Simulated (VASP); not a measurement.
# Sn in VASP: single point with PBE

Aim: the single point of Sn with PBE.

All numbers are computed with VASP 6.6.1; they aren't measurements. Logs are shortened: lines on timing, memory, paths and dates and some standing lists are left out, and cuts for length are marked.

## Step 1: The cell of the first run

The cell holds a sublattice, 2 atoms: a = 4.132 Å, b = 4.132 Å, c = 6.876 Å, α = 90.00°, β = 90.00°, γ = 120.00°.

## Step 2: Single point, PBE

Input file INCAR:

```
PREC = Accurate
ENCUT = 400
EDIFF = 1E-6
ISMEAR = 0
SIGMA = 0.1
LREAL = F
LASPH = T
NELM = 120
ALGO = Normal
ISIF = 2
LWAVE = F
LCHARG = F
GGA = PE
NBANDS = 21
GGA_COMPAT = F
```

Input file KPOINTS:

```
Automatic mesh
0
Gamma
  9 9 6
```

Input file POSCAR:

```
Sn
1.0
    4.1324714534      0.0000000000      0.0000000000
   -2.0662357267      3.5788252590      0.0000000000
    0.0000000000      0.0000000000      6.8764668100
Sn
2
Direct
    0.3333333300      0.6666666700      0.6671839500
    0.6666666700      0.3333333300      0.3328160500
```

Potentials or basis: VASP PAW PBE potentials, release 64 (Sn_d).

Command:

```console
cat potpaw_PBE.64/Sn_d/POTCAR > POTCAR
mpirun -np 1 vasp_std > vasp.out
```

OUTCAR:

```text
PREC = Accurate
   ENCUT = 400
   EDIFF = 1E-6
   ISMEAR = 0
   LREAL = F
   LASPH = T
   NELM = 120
   ISIF = 2
   GGA = PE

 ion  position               nearest neighbor table
   1  0.333  0.667  0.667-   2 3.31   2 3.31   2 3.31
   2  0.667  0.333  0.333-   1 3.31   1 3.31   1 3.31

  LATTYP: Found a hexagonal cell.
 ALAT       =     4.1324714534
 C/A-ratio  =     1.6640083029

  Lattice vectors:

 A1 = (   4.1324714534,   0.0000000000,   0.0000000000)
 A2 = (  -2.0662357267,   3.5788252590,   0.0000000000)
 A3 = (   0.0000000000,   0.0000000000,   6.8764668100)

Analysis of symmetry for initial positions (statically):
=====================================================================
 Subroutine PRICEL returns:
 Original cell was already a primitive cell.

 Routine SETGRP: Setting up the symmetry group for a
 hexagonal supercell.

 Subroutine GETGRP returns: Found 12 space group operations
 (whereof 12 operations were pure point group operations)
 out of a pool of 24 trial point group operations.

The static configuration has the point symmetry D_3d.

Analysis of symmetry for dynamics (positions and initial velocities):
=====================================================================
 Subroutine PRICEL returns:
 Original cell was already a primitive cell.

 Routine SETGRP: Setting up the symmetry group for a
 hexagonal supercell.

 Subroutine GETGRP returns: Found 12 space group operations
 (whereof 12 operations were pure point group operations)
 out of a pool of 24 trial point group operations.

The dynamic configuration has the point symmetry D_3d.

 Subroutine INISYM returns: Found 12 space group operations
 (whereof 12 operations are pure point group operations),
 and found     1 'primitive' translations

----------------------------------------------------------------------------------------

                                     Primitive cell

  volume of cell :     101.6988

  direct lattice vectors                    reciprocal lattice vectors
     4.132471453  0.000000000  0.000000000     0.241985943  0.139710649  0.000000000
    -2.066235727  3.578825259  0.000000000     0.000000000  0.279421298  0.000000000
     0.000000000  0.000000000  6.876466810     0.000000000  0.000000000  0.145423519

  length of vectors
     4.132471453  4.132471453  6.876466810     0.279421298  0.279421298  0.145423519

  position of ions in fractional coordinates (direct lattice)
     0.333333330  0.666666670  0.667183950
     0.666666670  0.333333330  0.332816050

  ion indices of the primitive-cell ions
   primitive index   ion index
                 1           1
                 2           2

----------------------------------------------------------------------------------------

 KPOINTS: Automatic mesh

Automatic generation of k-mesh.
 Grid dimensions read from file:
 generate k-points for:    9    9    6

 Generating k-lattice:

  Cartesian coordinates                     Fractional coordinates (reciprocal lattice)
     0.026887327  0.015523405  0.000000000     0.111111111  0.000000000  0.000000000
     0.000000000  0.031046811  0.000000000     0.000000000  0.111111111  0.000000000
     0.000000000  0.000000000  0.024237253     0.000000000  0.000000000  0.166666667

  Length of vectors
     0.031046811  0.031046811  0.024237253

  Shift w.r.t. Gamma in fractional coordinates (k-lattice)
     0.000000000  0.000000000  0.000000000

 Subroutine IBZKPT returns following result:
 ===========================================

 Found     62 irreducible k-points:

 Following reciprocal coordinates:
            Coordinates               Weight
  0.000000  0.000000  0.000000      1.000000
  0.111111 -0.000000  0.000000      6.000000
  0.222222  0.000000  0.000000      6.000000
  0.333333  0.000000  0.000000      6.000000
  0.444444  0.000000  0.000000      6.000000
  0.111111  0.111111  0.000000      6.000000
[... 16 lines left out ...]
  0.222222  0.111111  0.166667     12.000000
 -0.111111  0.333333  0.166667     12.000000
 [... further k-points ...]
   k-points           NKPTS =     62   k-points in BZ     NKDIM =     62   number of bands    NBANDS=     21
   number of dos      NEDOS =    301   number of ions     NIONS =      2
   total plane-waves  NPLWV =  37632
   dimension x,y,z NGX =    28 NGY =   28 NGZ =   48
   dimension x,y,z NGXF=    56 NGYF=   56 NGZF=   96
   ions per type =               2
   NGX,Y,Z   is equivalent  to a cutoff of  11.26, 11.26, 11.60 a.u.
   NGXF,Y,Z  is equivalent  to a cutoff of  22.53, 22.53, 23.21 a.u.
 SYSTEM =  unknown system
   PREC   = accura    normal or accurate (medium, high low for compatibility)
   ISTART =      0    job   : 0-new  1-cont  2-samecut
   ICHARG =      2    charge: 1-file 2-atom 10-const
   ISPIN  =      1    spin polarized calculation?
   LNONCOLLINEAR =      F non collinear calculations
   LSORBIT =      F    spin-orbit coupling
   LASPH  =      T    aspherical Exc in radial PAW
   ENCUT  =  400.0 eV  29.40 Ry    5.42 a.u.   6.74  6.74 11.21*2*pi/ulx,y,z
   NELM   =    120;   NELMIN=  2; NELMDL= -5     # of ELM steps
   EDIFF  = 0.1E-05   stopping-criterion for ELM
   LREAL  =      F    real-space projection
   EDIFFG = 0.1E-04   stopping-criterion for IOM
   NSW    =      0    number of steps for IOM
   IBRION =     -1    ionic relax: 0-MD 1-quasi-New 2-CG
   NFREE  =      0    steps in history (QN), initial steepest desc. (CG)
   ISIF   =      2    stress and relaxation
   ISYM   =      2    0-nonsym 1-usesym 2-fastsym
   POTIM  = 0.5000    time-step for ionic-motion
   TEBEG  =    0.0;   TEEND  =   0.0 temperature during run
   PSTRESS=    0.0 pullay stress
   NELECT =      28.0000    total number of electrons
   NUPDOWN=      -1.0000    fix difference up-down
   EMIN   =  10.00;   EMAX   =-10.00  energy-range for DOS
   EFERMI =   0.00;   METHOD = LEGACY
   ISMEAR =     0;   SIGMA  =   0.10  broadening in eV -4-tet -1-fermi 0-gaus
   EFERMI_NEDOS =   21; number of points for ismear=-14 and -15
   IALGO  =     38    algorithm
   IMIX   =      4    mixing-type and parameters
     AMIX     =   0.40;   BMIX     =  1.00
     AMIX_MAG =   1.60;   BMIX_MAG =  1.00
  volume/ion in A,a.u.               =      50.85       343.15
  Fermi-wavevector in a.u.,A,eV,Ry     =   1.065015  2.012586 15.432494  1.134256
  Thomas-Fermi vector in A             =   2.200552
   LORBIT       =      0    0 simple, 1 ext, 2 COOP (PROOUT), +10 PAW based schemes
   GGA     = PE    functional components
   LHFCALC =     F    Hartree Fock is set to
   AEXX    =    0.0000 exact exchange contribution
   IVDW    =     0    specifies the selected vdW correction
   LEPSILON=     F    determine dielectric tensor
   LRPA    =     F    only Hartree local field effects (RPA)
 non-spin polarized calculation
 Gauss-broadening in eV      SIGMA  =   0.10
  energy-cutoff  :      400.00
  volume of cell :      101.70
 maximum number of plane-waves:      1870
 NGX is ok and might be reduce to    28
   NGX = 13   NGY = 13   NGZ = 23

 number of electron      28.0000016 magnetization

 Free energy of the ion-electron system (eV)
  ---------------------------------------------------
  ext. energy  EPLUGINS =         0.00000000
  ---------------------------------------------------
  free energy    TOTEN  =        -6.41839736 eV

  energy without entropy =       -6.40632671  energy(sigma->0) =       -6.41236204

 E-fermi :   2.2278     XC(G=0):  -7.4302

 val. band max:        2.2194366854   @ k =  -0.1111   0.3333   0.3333
 cond. band min:       2.2418577962   @ k =   0.2222   0.0000   0.3333
 fundamental gap:      0.0224211108
 Fermi energy:         2.2278356811

 k-point     1 :       0.0000    0.0000    0.0000
  band No.  band energies     occupation
      1     -19.1361      2.00000
      2     -19.1361      2.00000
      3     -19.1147      2.00000
      4     -19.1147      2.00000
      5     -19.0677      2.00000
      6     -19.0603      2.00000
[... 13 lines left out ...]
     20       9.2336      0.00000
     21      10.0193      0.00000

 k-point     2 :       0.1111   -0.0000    0.0000
  band No.  band energies     occupation
      1     -19.1350      2.00000
      2     -19.1348      2.00000
      3     -19.1147      2.00000
      4     -19.1116      2.00000
      5     -19.0645      2.00000
      6     -19.0616      2.00000
[... 13 lines left out ...]
     20       9.4881      0.00000
     21       9.7652      0.00000

 k-point     3 :       0.2222    0.0000    0.0000
  band No.  band energies     occupation
      1     -19.1317      2.00000
      2     -19.1316      2.00000
      3     -19.1143      2.00000
      4     -19.1036      2.00000
      5     -19.0654      2.00000
      6     -19.0649      2.00000
[... 13 lines left out ...]
     20       9.6877      0.00000
     21      10.5523      0.00000

 k-point     4 :       0.3333    0.0000    0.0000
  band No.  band energies     occupation
      1     -19.1282      2.00000
      2     -19.1282      2.00000
      3     -19.1107      2.00000
      4     -19.0931      2.00000
      5     -19.0735      2.00000
      6     -19.0693      2.00000
[... 13 lines left out ...]
     20       9.6165      0.00000
     21      10.0824      0.00000

 k-point     5 :       0.4444    0.0000    0.0000
  band No.  band energies     occupation
      1     -19.1270      2.00000
      2     -19.1262      2.00000
      3     -19.1011      2.00000
      4     -19.0859      2.00000
      5     -19.0830      2.00000
      6     -19.0751      2.00000
[... 13 lines left out ...]
     20       9.4798      0.00000
     21       9.8319      0.00000

 k-point     6 :       0.1111    0.1111    0.0000
  band No.  band energies     occupation
      1     -19.1328      2.00000
      2     -19.1324      2.00000
      3     -19.1145      2.00000
      4     -19.1064      2.00000
      5     -19.0647      2.00000
      6     -19.0633      2.00000
[... 13 lines left out ...]
     20       9.5635      0.00000
     21       9.8327      0.00000

 k-point     7 :       0.2222    0.1111    0.0000
  band No.  band energies     occupation
      1     -19.1301      2.00000
      2     -19.1273      2.00000
      3     -19.1130      2.00000
      4     -19.0975      2.00000
      5     -19.0708      2.00000
      6     -19.0661      2.00000
[... 13 lines left out ...]
     20       9.5663      0.00000
     21      10.0654      0.00000
[... 291 lines left out ...]
      1     -19.1270      2.00000
      2     -19.1261      2.00000
      3     -19.1012      2.00000
      4     -19.0858      2.00000
      5     -19.0831      2.00000
      6     -19.0750      2.00000
[... 13 lines left out ...]
     20       8.8237      0.00000
     21      10.2077      0.00000

 k-point    21 :       0.0000    0.4444    0.1667
  band No.  band energies     occupation
      1     -19.1270      2.00000
      2     -19.1262      2.00000
      3     -19.1010      2.00000
      4     -19.0860      2.00000
      5     -19.0830      2.00000
      6     -19.0751      2.00000
[... 13 lines left out ...]
     20       9.0439      0.00000
     21      10.3943      0.00000

 k-point    22 :       0.1111    0.1111    0.1667
  band No.  band energies     occupation
      1     -19.1328      2.00000
      2     -19.1324      2.00000
      3     -19.1144      2.00000
      4     -19.1064      2.00000
      5     -19.0646      2.00000
      6     -19.0632      2.00000
[... 13 lines left out ...]
     20       9.2737      0.00000
     21       9.9233      0.00000

 k-point    23 :       0.2222    0.1111    0.1667
  band No.  band energies     occupation
      1     -19.1301      2.00000
      2     -19.1274      2.00000
      3     -19.1130      2.00000
      4     -19.0976      2.00000
      5     -19.0708      2.00000
      6     -19.0660      2.00000
[... 13 lines left out ...]
     20       8.9200      0.00000
     21      10.1643      0.00000

 k-point    24 :      -0.1111    0.3333    0.1667
  band No.  band energies     occupation
      1     -19.1301      2.00000
      2     -19.1274      2.00000
      3     -19.1130      2.00000
      4     -19.0975      2.00000
      5     -19.0708      2.00000
      6     -19.0661      2.00000
[... 13 lines left out ...]
     20       9.5872      0.00000
     21       9.9425      0.00000

 [... further k-points ...]
[... 5 lines left out ...]
  --------------------------------------------------------------------------------------
  -------------------------------------------------------------------------------------
  Total       -3.5230968     -3.5230968     -1.3969052      0.0000000      0.0000000      0.0000000
  in kB      -55.5033818    -55.5033818    -22.0070488      0.0000000      0.0000000      0.0000000
  external PRESSURE =     -44.3379375 kB  Pullay stress =       0.0000000 kB

 VOLUME and BASIS-vectors are now :
 -----------------------------------------------------------------------------
  energy-cutoff  :      400.00
  volume of cell :      101.70
      direct lattice vectors                 reciprocal lattice vectors
     4.132471453  0.000000000  0.000000000     0.241985943  0.139710649  0.000000000
    -2.066235727  3.578825259  0.000000000     0.000000000  0.279421298  0.000000000
     0.000000000  0.000000000  6.876466810     0.000000000  0.000000000  0.145423519

 POSITION                                       TOTAL-FORCE (eV/Angst)
 -----------------------------------------------------------------------------------
     -0.00000      2.38588      4.58787        -0.000000      0.000000     -0.234561
      2.06624      1.19294      2.28860         0.000000     -0.000000      0.234561
 -----------------------------------------------------------------------------------
    total drift:                                0.000000      0.000000      0.000000

  FREE ENERGIE OF THE ION-ELECTRON SYSTEM (eV)
  ---------------------------------------------------
  free  energy   TOTEN  =        -6.4183973642 eV

  energy  without entropy=       -6.4063267148  energy(sigma->0) =       -6.41236204
```

Run time: 43 s. Hardware: 1 thread of Intel Xeon Platinum 8488C (Sapphire Rapids), shared host; peak memory 0.21 GiB.

What came out:

| Property | Result |
| --- | --- |
| Free energy | -6.4184 eV |
| Pressure | -4.4 GPa |
| Largest force | 0.235 eV/Å |
| Band gap on the k mesh | zero (band 14 reaches 4.70 eV, above the bottom of band 15 at 1.18 eV) |

Forces in eV/Å, atoms in the order of the input:
```
Sn   0.000  0.000 -0.235
Sn   0.000  0.000  0.235
```

Caveat: spin-orbit coupling is left out, which moves the levels of the heavy elements.
